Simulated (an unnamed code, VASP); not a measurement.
## One calculation of BaTiO3, two programs

```xyz
5
Lattice="4.0073 0.0000 0.0000 0.0000 4.0073 0.0000 0.0000 0.0000 3.9672" Properties=species:S:1:pos:R:3 pbc="T T T"
Ba    2.0036    2.0036    1.9836
Ti    0.0000    0.0000    0.0000
O     2.0036    0.0000    0.0000
O     0.0000    2.0036    0.0000
O     0.0000    0.0000    1.9836
```

Change from the starting cell: zz strain of -1 %.

Alike in both runs: task single point; functional PBE; k mesh 8 × 8 × 8; occupations fermi-dirac, width 0.05 eV; no spin polarisation.

|  | VASP | unnamed code |
| --- | --- | --- |
| version | VASP 6.6.1 | unnamed code |
| potentials or method | VASP PAW PBE potentials, release 64 (Ba_sv, Ti_sv, O), cutoff 520 eV | all-electron LAPW, scalar-relativistic |

```csv
,VASP,unnamed code,unnamed code less VASP
pressure (GPa),5.1,3.3,-1.83
"traceless stress, the component that is largest in VASP (GPa)",1.38,1.33,-0.047
```

The unnamed code ran all-electron here, and VASP with PAW potentials.

Neither program's run includes spin-orbit coupling.

How long it took:

|  | VASP | unnamed code |
| --- | --- | --- |
| wall time | not given | 67 s |
| run on | 1 core | 2 threads |
| processor | Intel Xeon 6975P-C (Granite Rapids) | Arm Neoverse V1 |
| launch command | `mpirun -np 1 vasp_std > vasp.out` | `dft run input.yaml --threads 2 --pin off --max-ram 6144MiB --backend cpu --events-out ev --progress --plain --runs-dir out` |

Each time is that of a single run on a shared host, so it is rough. A time includes anything else that the run computed. The unnamed code was a development build. These times show the scale of the cost.
